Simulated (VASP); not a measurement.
# ZnO2 (Pa-3) in VASP: further runs

The runs below take ZnO2 through single point, with r2SCAN.

Everything below comes from runs of VASP 6.6.1. Logs are shortened: lines on timing, memory, paths and dates and some standing lists are left out, and cuts for length are marked.

## (1) The cell of the first run

Symmetry: Pa-3, No. 205, cubic system. The conventional cell has a = 4.873 Å, b = 4.873 Å, c = 4.873 Å, α = 90.00°, β = 90.00°, γ = 90.00°. Zn (site symmetry -3) has 6 O at 2.10 Å within 2.8 Å. O (site symmetry 3) has 1 O at 1.48 Å within 2.0 Å.

## (2) Single point, r2SCAN

Contents of POSCAR:

```
ZnO2
1.0
    4.8726648841      0.0000000000      0.0000000000
    0.0000000000      4.8726648841      0.0000000000
    0.0000000000      0.0000000000      4.8726648841
Zn O
4 8
Direct
    0.5000000000      0.5000000000      0.0000000000
    0.5000000000      0.0000000000      0.5000000000
    0.0000000000      0.5000000000      0.5000000000
    0.0000000000      0.0000000000      0.0000000000
    0.0877262039      0.9122737961      0.4122737961
    0.9122737961      0.4122737961      0.0877262039
    0.4122737961      0.0877262039      0.9122737961
    0.5877262039      0.5877262039      0.5877262039
    0.9122737961      0.0877262039      0.5877262039
    0.0877262039      0.5877262039      0.9122737961
    0.5877262039      0.9122737961      0.0877262039
    0.4122737961      0.4122737961      0.4122737961
```

Contents of INCAR.step1:

```
SYSTEM = ZnO2
PREC = Accurate ; ENCUT = 660
ISMEAR = 0 ; SIGMA = 0.1
LREAL = .FALSE. ; LASPH = .TRUE.
NELM = 120 ; NBANDS = 60
GGA = PE ; ALGO = Normal
EDIFF = 1E-5 ; LWAVE = .TRUE.
LCHARG = .FALSE. ; GGA_COMPAT = .FALSE.
```

Contents of INCAR.step2:

```
SYSTEM = ZnO2
PREC = Accurate ; ENCUT = 660
EDIFF = 1E-6 ; ISMEAR = 0
SIGMA = 0.1 ; LREAL = .FALSE.
LASPH = .TRUE. ; NELM = 120
ALGO = Normal ; ISIF = 2
LWAVE = .FALSE. ; LCHARG = .FALSE.
METAGGA = R2SCAN ; LMIXTAU = .TRUE.
NBANDS = 60 ; ISTART = 1
GGA_COMPAT = .FALSE.
```

Contents of KPOINTS:

```
regular mesh
0
G
  4 4 4
  0 0 0
```

Potentials or basis: VASP PAW PBE potentials, release 64 (Zn, O).

Command:

```
$ cat potpaw_PBE.64/Zn/POTCAR potpaw_PBE.64/O/POTCAR > POTCAR
$ cp INCAR.step1 INCAR
$ mpirun -np 1 vasp_std > vasp.out
$ cp INCAR.step2 INCAR
$ mpirun -np 1 vasp_std > vasp.out
```

OUTCAR:

```text
SYSTEM = ZnO2
   PREC = Accurate
   ENCUT = 660
   EDIFF = 1E-6
   ISMEAR = 0
   LREAL = .FALSE.
   LASPH = .TRUE.
   NELM = 120
   ISIF = 2
   METAGGA = R2SCAN
   ISTART = 1

 ion  position               nearest neighbor table
   1  0.500  0.500  0.000-   6 2.10   7 2.10   8 2.10  10 2.10  11 2.10  12 2.10
   2  0.500  0.000  0.500-   5 2.10   7 2.10   8 2.10   9 2.10  11 2.10  12 2.10
   3  0.000  0.500  0.500-   5 2.10   6 2.10   8 2.10   9 2.10  10 2.10  12 2.10
   4  0.000  0.000  0.000-   5 2.10   6 2.10   7 2.10   9 2.10  10 2.10  11 2.10
   5  0.088  0.912  0.412-   9 1.48   3 2.10   4 2.10   2 2.10
   6  0.912  0.412  0.088-  10 1.48   3 2.10   4 2.10   1 2.10
   7  0.412  0.088  0.912-  11 1.48   2 2.10   4 2.10   1 2.10
   8  0.588  0.588  0.588-  12 1.48   2 2.10   3 2.10   1 2.10
   9  0.912  0.088  0.588-   5 1.48   3 2.10   4 2.10   2 2.10
  10  0.088  0.588  0.912-   6 1.48   3 2.10   4 2.10   1 2.10
  11  0.588  0.912  0.088-   7 1.48   2 2.10   4 2.10   1 2.10
  12  0.412  0.412  0.412-   8 1.48   2 2.10   3 2.10   1 2.10

  LATTYP: Found a simple cubic cell.
 ALAT       =     4.8726648841

  Lattice vectors:

 A1 = (   4.8726648841,   0.0000000000,   0.0000000000)
 A2 = (   0.0000000000,   4.8726648841,   0.0000000000)
 A3 = (   0.0000000000,   0.0000000000,   4.8726648841)

Analysis of symmetry for initial positions (statically):
=====================================================================
 Subroutine PRICEL returns:
 Original cell was already a primitive cell.

 Routine SETGRP: Setting up the symmetry group for a
 simple cubic supercell.

 Subroutine GETGRP returns: Found 24 space group operations
 (whereof  6 operations were pure point group operations)
 out of a pool of 48 trial point group operations.

The static configuration has the point symmetry S_6 .
 The point group associated with its full space group is T_h .

Analysis of symmetry for dynamics (positions and initial velocities):
=====================================================================
 Subroutine PRICEL returns:
 Original cell was already a primitive cell.

 Routine SETGRP: Setting up the symmetry group for a
 simple cubic supercell.

 Subroutine GETGRP returns: Found 24 space group operations
 (whereof  6 operations were pure point group operations)
 out of a pool of 48 trial point group operations.
[... 116 lines left out ...]
   POTIM  = 0.5000    time-step for ionic-motion
   TEBEG  =    0.0;   TEEND  =   0.0 temperature during run
   PSTRESS=    0.0 pullay stress
   NELECT =      96.0000    total number of electrons
   NUPDOWN=      -1.0000    fix difference up-down
   EMIN   =  10.00;   EMAX   =-10.00  energy-range for DOS
   EFERMI =   0.00;   METHOD = LEGACY
   ISMEAR =     0;   SIGMA  =   0.10  broadening in eV -4-tet -1-fermi 0-gaus
   EFERMI_NEDOS =   21; number of points for ismear=-14 and -15
   IALGO  =     38    algorithm
   IMIX   =      4    mixing-type and parameters
     AMIX     =   0.40;   BMIX     =  1.00
     AMIX_MAG =   1.60;   BMIX_MAG =  1.00
  volume/ion in A,a.u.               =       9.64        65.06
  Fermi-wavevector in a.u.,A,eV,Ry     =   1.538386  2.907128 32.199983  2.366632
  Thomas-Fermi vector in A             =   2.644762
   LORBIT       =      0    0 simple, 1 ext, 2 COOP (PROOUT), +10 PAW based schemes
   METAGGA = R2SCAN    functional components
   LHFCALC =     F    Hartree Fock is set to
   AEXX    =    0.0000 exact exchange contribution
   IVDW    =     0    specifies the selected vdW correction
   LEPSILON=     F    determine dielectric tensor
   LRPA    =     F    only Hartree local field effects (RPA)
 non-spin polarized calculation
 Gauss-broadening in eV      SIGMA  =   0.10
  energy-cutoff  :      660.00
  volume of cell :      115.69
 maximum number of plane-waves:      4492
 NGX is ok and might be reduce to    42
   NGX = 21   NGY = 21   NGZ = 21

 number of electron      96.0000046 magnetization

 Free energy of the ion-electron system (eV)
  ---------------------------------------------------
  ext. energy  EPLUGINS =         0.00000000
  ---------------------------------------------------
  free energy    TOTEN  =       -94.25123665 eV

  energy without entropy =      -94.25123665  energy(sigma->0) =      -94.25123665

 E-fermi :   3.3325     XC(G=0): -12.4272

 val. band max:        2.7880211114   @ k =   0.0000   0.0000   0.0000
 cond. band min:       5.6932684911   @ k =   0.2500   0.2500   0.0000
 fundamental gap:      2.9052473797
 Fermi energy:         3.3324971328

 k-point     1 :       0.0000    0.0000    0.0000
  band No.  band energies     occupation
      1     -20.8938      2.00000
      2     -20.1465      2.00000
      3     -20.1465      2.00000
      4     -20.1465      2.00000
      5     -14.1875      2.00000
      6     -14.1875      2.00000
[... 682 lines left out ...]
     59      10.6984      0.00000
     60      10.6984      0.00000

------------------------ aborting loop because EDIFF is reached ----------------------------------------

  FORCE on cell =-STRESS in cart. coord.  units (eV):
  Direction    XX          YY          ZZ          XY          YZ          ZX
  --------------------------------------------------------------------------------------
  -------------------------------------------------------------------------------------
  Total        1.0572543      1.0572543      1.0572543     -0.0000000     -0.0000000     -0.0000000
  in kB       14.6416638     14.6416638     14.6416638     -0.0000000     -0.0000000     -0.0000000
  external PRESSURE =      14.6416638 kB  Pullay stress =       0.0000000 kB

 VOLUME and BASIS-vectors are now :
 -----------------------------------------------------------------------------
  energy-cutoff  :      660.00
  volume of cell :      115.69
      direct lattice vectors                 reciprocal lattice vectors
     4.872664884  0.000000000  0.000000000     0.205226508  0.000000000  0.000000000
     0.000000000  4.872664884  0.000000000     0.000000000  0.205226508  0.000000000
     0.000000000  0.000000000  4.872664884     0.000000000  0.000000000  0.205226508

 POSITION                                       TOTAL-FORCE (eV/Angst)
 -----------------------------------------------------------------------------------
      2.43633      2.43633      0.00000         0.000000      0.000000      0.000000
      2.43633      0.00000      2.43633         0.000000      0.000000      0.000000
      0.00000      2.43633      2.43633         0.000000      0.000000      0.000000
      0.00000      0.00000      0.00000         0.000000      0.000000      0.000000
      0.42746      4.44520      2.00887         0.126788     -0.126788     -0.126788
      4.44520      2.00887      0.42746        -0.126788     -0.126788      0.126788
      2.00887      0.42746      4.44520        -0.126788      0.126788     -0.126788
      2.86379      2.86379      2.86379         0.126788      0.126788      0.126788
      4.44520      0.42746      2.86379        -0.126788      0.126788      0.126788
      0.42746      2.86379      4.44520         0.126788      0.126788     -0.126788
      2.86379      4.44520      0.42746         0.126788     -0.126788      0.126788
      2.00887      2.00887      2.00887        -0.126788     -0.126788     -0.126788
 -----------------------------------------------------------------------------------
    total drift:                                0.000000     -0.000000     -0.000000

  FREE ENERGIE OF THE ION-ELECTRON SYSTEM (eV)
  ---------------------------------------------------
  free  energy   TOTEN  =       -94.2512366516 eV

  energy  without entropy=      -94.2512366516  energy(sigma->0) =      -94.25123665
```

OSZICAR.step1:

```text
N       E                     dE             d eps       ncg     rms          rms(c)
DAV:   1     0.137675249016E+04    0.13768E+04   -0.52655E+04  1352   0.267E+03
DAV:   2     0.198365729589E+03   -0.11784E+04   -0.11046E+04  1320   0.680E+02
DAV:   3    -0.410346288182E+02   -0.23940E+03   -0.22927E+03  1500   0.256E+02
DAV:   4    -0.577073780208E+02   -0.16673E+02   -0.16430E+02  1560   0.710E+01
DAV:   5    -0.579844169225E+02   -0.27704E+00   -0.27599E+00  1460   0.891E+00    0.217E+01
DAV:   6    -0.529512567824E+02    0.50332E+01   -0.96239E+00  2112   0.473E+01    0.134E+01
DAV:   7    -0.528543735992E+02    0.96883E-01   -0.51647E+00  1448   0.117E+01    0.610E+00
DAV:   8    -0.527976693383E+02    0.56704E-01   -0.72522E-01  1856   0.750E+00    0.149E+00
DAV:   9    -0.527693020827E+02    0.28367E-01   -0.14955E-01  1968   0.575E+00    0.253E-01
DAV:  10    -0.527718480418E+02   -0.25460E-02   -0.26093E-02  1404   0.853E-01    0.159E-01
DAV:  11    -0.527718492164E+02   -0.11746E-05   -0.14543E-03  1520   0.217E-01    0.275E-02
DAV:  12    -0.527718789884E+02   -0.29772E-04   -0.14042E-04  1508   0.839E-02    0.188E-02
DAV:  13    -0.527718853387E+02   -0.63503E-05   -0.30930E-05  1012   0.476E-02
   1 F= -.52771885E+02 E0= -.52771885E+02  d E =-.625537E-15
```

It took 6.8 min on 1 thread of Oxide Virtual Turin-like, shared host; peak memory 0.29 GiB.

What came out:

| Property | Result |
| --- | --- |
| Free energy | -94.2512 eV |
| Pressure | 1.5 GPa |
| Largest force | 0.220 eV/Å |
| Band gap on the k mesh | 2.91 eV (least direct gap 3.02 eV) |

Forces on the atoms (eV/Å):
```
Zn   0.000  0.000  0.000
Zn   0.000  0.000  0.000
Zn   0.000  0.000  0.000
Zn   0.000  0.000  0.000
O    0.127 -0.127 -0.127
O   -0.127 -0.127  0.127
O   -0.127  0.127 -0.127
O    0.127  0.127  0.127
O   -0.127  0.127  0.127
O    0.127  0.127 -0.127
O    0.127 -0.127  0.127
O   -0.127 -0.127 -0.127
```

Caveat: the PAW data sets were made with another functional, which shifts forces and pressure a little. A k mesh can miss the band edges.

## (3) Single point, r2SCAN

This run uses another cell than the first one, of 10.58 Å³/atom.

Contents of POSCAR:

```
ZnO2
1.0
    5.0256542149      0.0000000000      0.0000000000
    0.0000000000      5.0256542149      0.0000000000
    0.0000000000      0.0000000000      5.0256542149
Zn O
4 8
Direct
    0.5000000000      0.5000000000      0.0000000000
    0.5000000000      0.0000000000      0.5000000000
    0.0000000000      0.5000000000      0.5000000000
    0.0000000000      0.0000000000      0.0000000000
    0.1083085854      0.8916914146      0.3916914146
    0.8916914146      0.3916914146      0.1083085854
    0.3916914146      0.1083085854      0.8916914146
    0.6083085854      0.6083085854      0.6083085854
    0.8916914146      0.1083085854      0.6083085854
    0.1083085854      0.6083085854      0.8916914146
    0.6083085854      0.8916914146      0.1083085854
    0.3916914146      0.3916914146      0.3916914146
```

Contents of INCAR.step1:

```
ALGO = Normal
EDIFF = 1E-5
ENCUT = 660
GGA = PE
GGA_COMPAT = F
ISMEAR = 0
LASPH = T
LCHARG = F
LREAL = F
LWAVE = T
NBANDS = 60
NELM = 120
PREC = Accurate
SIGMA = 0.1
```

Contents of INCAR.step2:

```
ALGO = Normal
EDIFF = 1E-6
ENCUT = 660
GGA_COMPAT = F
ISIF = 2
ISMEAR = 0
ISTART = 1
LASPH = T
LCHARG = F
LMIXTAU = T
LREAL = F
LWAVE = F
METAGGA = R2SCAN
NBANDS = 60
NELM = 120
PREC = Accurate
SIGMA = 0.1
```

Contents of KPOINTS:

```
k-points
0
Gamma
  4 4 4
```

Potentials or basis: VASP PAW PBE potentials, release 64 (Zn, O).

Command:

```
$ cat potpaw_PBE.64/Zn/POTCAR potpaw_PBE.64/O/POTCAR > POTCAR
$ cp INCAR.step1 INCAR
$ mpirun -np 1 vasp_std > vasp.out
$ cp INCAR.step2 INCAR
$ mpirun -np 1 vasp_std > vasp.out
```

OUTCAR:

```text
EDIFF = 1E-6
   ENCUT = 660
   ISIF = 2
   ISMEAR = 0
   ISTART = 1
   LASPH = T
   LREAL = F
   METAGGA = R2SCAN
   NELM = 120
   PREC = Accurate

 ion  position               nearest neighbor table
   1  0.500  0.500  0.000-   6 2.11   7 2.11  10 2.11  11 2.11   8 2.11  12 2.11
   2  0.500  0.000  0.500-   5 2.11   8 2.11   9 2.11  12 2.11  11 2.11   7 2.11
   3  0.000  0.500  0.500-   5 2.11   8 2.11   9 2.11  12 2.11  10 2.11   6 2.11
   4  0.000  0.000  0.000-   6 2.11   7 2.11  10 2.11  11 2.11   5 2.11   9 2.11
[... 908 lines left out ...]
  external PRESSURE =    -154.4451385 kB  Pullay stress =       0.0000000 kB

 VOLUME and BASIS-vectors are now :
 -----------------------------------------------------------------------------
  energy-cutoff  :      660.00
  volume of cell :      126.93
      direct lattice vectors                 reciprocal lattice vectors
     5.025654215  0.000000000  0.000000000     0.198979070  0.000000000  0.000000000
     0.000000000  5.025654215  0.000000000     0.000000000  0.198979070  0.000000000
     0.000000000  0.000000000  5.025654215     0.000000000  0.000000000  0.198979070

 POSITION                                       TOTAL-FORCE (eV/Angst)
 -----------------------------------------------------------------------------------
      2.51283      2.51283      0.00000         0.000000      0.000000      0.000000
      2.51283      0.00000      2.51283         0.000000      0.000000      0.000000
      0.00000      2.51283      2.51283         0.000000      0.000000      0.000000
      0.00000      0.00000      0.00000         0.000000      0.000000      0.000000
      0.54432      4.48133      1.96851        -1.627259      1.627259      1.627259
      4.48133      1.96851      0.54432         1.627259      1.627259     -1.627259
      1.96851      0.54432      4.48133         1.627259     -1.627259      1.627259
      3.05715      3.05715      3.05715        -1.627259     -1.627259     -1.627259
      4.48133      0.54432      3.05715         1.627259     -1.627259     -1.627259
      0.54432      3.05715      4.48133        -1.627259     -1.627259      1.627259
      3.05715      4.48133      0.54432        -1.627259      1.627259     -1.627259
      1.96851      1.96851      1.96851         1.627259      1.627259      1.627259
 -----------------------------------------------------------------------------------
    total drift:                                0.000000     -0.000000     -0.000000

  FREE ENERGIE OF THE ION-ELECTRON SYSTEM (eV)
  ---------------------------------------------------
  free  energy   TOTEN  =       -90.7585098274 eV

  energy  without entropy=      -90.7585098218  energy(sigma->0) =      -90.75850982
```

OSZICAR.step1:

```text
N       E                     dE             d eps       ncg     rms          rms(c)
DAV:   1     0.135072507640E+04    0.13507E+04   -0.52671E+04  1336   0.260E+03
DAV:   2     0.195972062159E+03   -0.11548E+04   -0.10885E+04  1328   0.667E+02
DAV:   3    -0.370108125616E+02   -0.23298E+03   -0.22052E+03  1444   0.248E+02
DAV:   4    -0.541330097681E+02   -0.17122E+02   -0.16642E+02  1536   0.716E+01
DAV:   5    -0.543925488988E+02   -0.25954E+00   -0.25891E+00  1448   0.894E+00    0.194E+01
DAV:   6    -0.501930093988E+02    0.41995E+01   -0.10407E+01  2244   0.703E+01    0.144E+01
DAV:   7    -0.501137552246E+02    0.79254E-01   -0.62192E+00  1652   0.247E+01    0.642E+00
DAV:   8    -0.500311030124E+02    0.82652E-01   -0.65703E-01  1416   0.409E+00    0.269E+00
DAV:   9    -0.500174106981E+02    0.13692E-01   -0.27633E-02  1720   0.172E+00    0.352E-01
DAV:  10    -0.500171849044E+02    0.22579E-03   -0.26265E-02  1856   0.135E+00    0.230E-01
DAV:  11    -0.500168408812E+02    0.34402E-03   -0.63475E-03  1776   0.743E-01    0.363E-02
DAV:  12    -0.500168917865E+02   -0.50905E-04   -0.60466E-04  1380   0.221E-01    0.199E-02
DAV:  13    -0.500169126281E+02   -0.20842E-04   -0.10115E-04  1304   0.187E-01    0.217E-02
DAV:  14    -0.500169091725E+02    0.34556E-05   -0.13736E-05   748   0.808E-02
   1 F= -.50016909E+02 E0= -.50016726E+02  d E =-.365701E-03
```

Wall time 9.7 min (1 thread of Oxide Virtual Turin-like, shared host); peak memory 0.3 GiB.

What came out:

- Free energy: -90.7585 eV
- Pressure: -15.4 GPa
- Largest force: 2.818 eV/Å
- Band gap on the k mesh: 0.75 eV (least direct gap 0.78 eV)

Forces on the atoms (eV/Å):
```
Zn   0.000  0.000  0.000
Zn   0.000  0.000  0.000
Zn   0.000  0.000  0.000
Zn   0.000  0.000  0.000
O   -1.627  1.627  1.627
O    1.627  1.627 -1.627
O    1.627 -1.627  1.627
O   -1.627 -1.627 -1.627
O    1.627 -1.627 -1.627
O   -1.627 -1.627  1.627
O   -1.627  1.627 -1.627
O    1.627  1.627  1.627
```

Levels at points of the mesh, in eV from the valence-band top:
```tsv
k point	band 46	band 47	band 48	band 49	band 50	band 51
(0.00, 0.00, 0.00)	-0.26	0.00	0.00	0.78	1.01	1.01
(0.50, 0.00, 0.00)	-0.89	-0.17	-0.17	0.75	0.75	0.96
(0.50, 0.50, 0.00)	-0.98	-0.98	-0.98	0.99	0.99	0.99
(0.50, 0.50, 0.50)	-0.98	-0.98	-0.98	1.22	1.22	1.22
```

Caveat: the cell stands under tension; the PAW data sets were made with another functional, which shifts forces and pressure a little. A k mesh can miss the band edges.
